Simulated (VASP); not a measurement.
A run of VASP 6.6.1 is set up as follows.

The input POSCAR:

```
Si
1.0
    0.0000000000      2.7219768583      2.7219768583
    2.7219768583      0.0000000000      2.7219768583
    2.7219768583      2.7219768583      0.0000000000
Si
2
Direct
    0.0000000000      0.0000000000      0.0000000000
    0.2500000000      0.2500000000      0.2500000000
```

INCAR.step1

```
SYSTEM = Si
PREC     = Accurate       ! precision mode
ENCUT    = 550            ! plane-wave cutoff, eV
ISMEAR   = 0              ! smearing method
SIGMA    = 0.02           ! smearing width, eV
LREAL    = .False.        ! projectors in reciprocal space
LASPH    = .True.         ! aspherical terms in the spheres
NELM     = 120            ! most SCF steps
NBANDS   = 11             ! bands
GGA      = PE             ! functional
ALGO     = Normal         ! electronic algorithm
EDIFF    = 1E-5           ! SCF threshold, eV
LWAVE    = .True.         ! write WAVECAR
LCHARG   = .False.        ! write CHGCAR
GGA_COMPAT= .False.
```

File INCAR.step2:

```
SYSTEM = Si
PREC     = Accurate       ! precision mode
ENCUT    = 550            ! plane-wave cutoff, eV
EDIFF    = 1E-6           ! SCF threshold, eV
ISMEAR   = 0              ! smearing method
SIGMA    = 0.02           ! smearing width, eV
LREAL    = .False.        ! projectors in reciprocal space
LASPH    = .True.         ! aspherical terms in the spheres
NELM     = 120            ! most SCF steps
ALGO     = Normal         ! electronic algorithm
ISIF     = 2              ! what is computed and relaxed
LWAVE    = .False.        ! write WAVECAR
LCHARG   = .False.        ! write CHGCAR
METAGGA  = R2SCAN         ! meta-GGA
LMIXTAU  = .True.       
NBANDS   = 11             ! bands
ISTART   = 1            
GGA_COMPAT= .False.
```

Contents of KPOINTS:

```
Automatic mesh
0
Gamma
  8 8 8
  0 0 0
```

Potentials or basis: VASP PAW PBE potentials, release 64 (Si).

Run with:

```bash
$ cat potpaw_PBE.64/Si/POTCAR > POTCAR
$ cp INCAR.step1 INCAR
$ mpirun -np 1 vasp_std > vasp.out
$ cp INCAR.step2 INCAR
$ mpirun -np 1 vasp_std > vasp.out
```

**Question.** Predict the pressure.

**Answer.** -0.2 GPa.

**Question.** What does it give for the band gap on the k mesh?

**Answer.** 0.83 eV (least direct gap 2.75 eV).

Caveat: the PAW data sets were made with another functional, which shifts forces and pressure a little. A k mesh can miss the band edges.

The r2SCAN single point behind this (2 atoms in its input) took 54 s of wall time on one MPI rank of Intel Xeon 8481C. The host was shared with other jobs, which can slow a run.
